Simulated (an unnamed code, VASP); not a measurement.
# One calculation of Si7Mo, two programs

```xyz
8
Lattice="3.7786 2.1816 2.8014 -3.7786 2.1816 2.8014 0.0000 -4.3631 2.8014" Properties=species:S:1:pos:R:3 pbc="T T T"
Si    2.1291   -1.2292    3.9644
Si    0.0000    2.4584    3.9644
Si   -2.1291   -1.2292    3.9644
Si   -2.1291    1.2292    4.4398
Si    2.1291    1.2292    4.4398
Si    0.0000   -2.4584    4.4398
Si    0.0000    0.0000    4.2021
Mo    0.0000    0.0000    0.0000
```

Alike in both runs: functional PBE; k mesh 3 × 3 × 3; occupations gaussian, width 0.2 eV; no spin polarisation.

The unnamed code relaxed the structure, and its values are those at the end. VASP's run is a single point on that final structure, the one shown.

```csv
,VASP,unnamed code
version,VASP 6.6.1,unnamed code
potentials or method,"VASP PAW PBE potentials, release 64 (Si, Mo_sv)","scalar-relativistic, plane waves, PAW"
plane-wave cutoff (eV),500,420
valence electrons in the cell,42,42
```

The unnamed code gave:

```
gap on the k mesh at the Fermi level (eV) : none
pressure (GPa)                            : 0.1
rms of the force components (eV/Å)        : 0.022
```

Task: Which values does VASP return?

Result: gap on the k mesh at the Fermi level (eV): none; pressure (GPa): 0.1; rms of the force components (eV/Å): 0.015.

A gap of «none» marks a metal or a gap that the smearing closes.

The k mesh is coarse, so the values compare programs but aren't converged.

Run times:

|  | unnamed code | VASP |
| --- | --- | --- |
| wall time | 12 s | not given |
| run on | 1 thread | 1 core |
| processor | Intel Xeon Platinum 8488C (Sapphire Rapids) | Intel Xeon 8481C |
| launch command | `dft run input.yaml --threads 1 --pin off --max-ram 2560MiB --backend cpu --events-out ev --progress --plain --runs-dir out` | `mpirun -np 1 vasp_std > vasp.out` |

Each time is that of a single run on a host shared with other jobs, which can slow it. The unnamed code's time covers its whole relaxation, of 9 steps. The unnamed code was a development build. These times show the scale of the cost.
